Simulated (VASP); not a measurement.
## BiW: single point with PBE

Crystal: BiW.

```xyz
2
Lattice="0.0000 3.0547 3.0547 3.0547 0.0000 3.0547 3.0547 3.0547 0.0000" Properties=species:S:1:pos:R:3 pbc="T T T"
Bi    0.0000    0.0000    0.0000
W     3.0547    3.0547    3.0547
```

The cell was generated, and may not be a known phase.

- Program: VASP 6.6.1
- Task: single point
- Functional: PBE
- Potentials or basis: VASP PAW PBE potentials, release 64 (Bi_d, W_sv)
- Cutoff: 500 eV
- k mesh: 6 × 6 × 6
- Occupations: gaussian, width 0.1 eV
- Spin: no spin polarisation
- Dipole correction: no
- Further INCAR settings: ALGO = Normal; EDIFF = 1e-06; NBANDS = 22

```
Pressure               : -12.9 GPa
Band gap on the k mesh : zero (an odd number of electrons rules out a gap without spin polarisation)
```

Levels at points of the mesh, in eV from the Fermi level:
```csv
k point,band 13,band 14,band 15,band 16,band 17,band 18
"(0.00, 0.00, 0.00)",-0.80,-0.49,-0.49,0.84,0.84,0.84
"(0.50, 0.00, 0.00)",-2.72,0.06,0.06,0.14,2.99,5.03
"(0.50, 0.50, 0.00)",-1.20,-1.20,-0.24,-0.05,0.45,0.45
```

Wall time 16 s on 1 thread of Intel Xeon 8481C (shared host), peak memory 0.18 GiB.

Caveat: the cell stands under tension; spin-orbit coupling is left out, which moves the levels of the heavy elements.
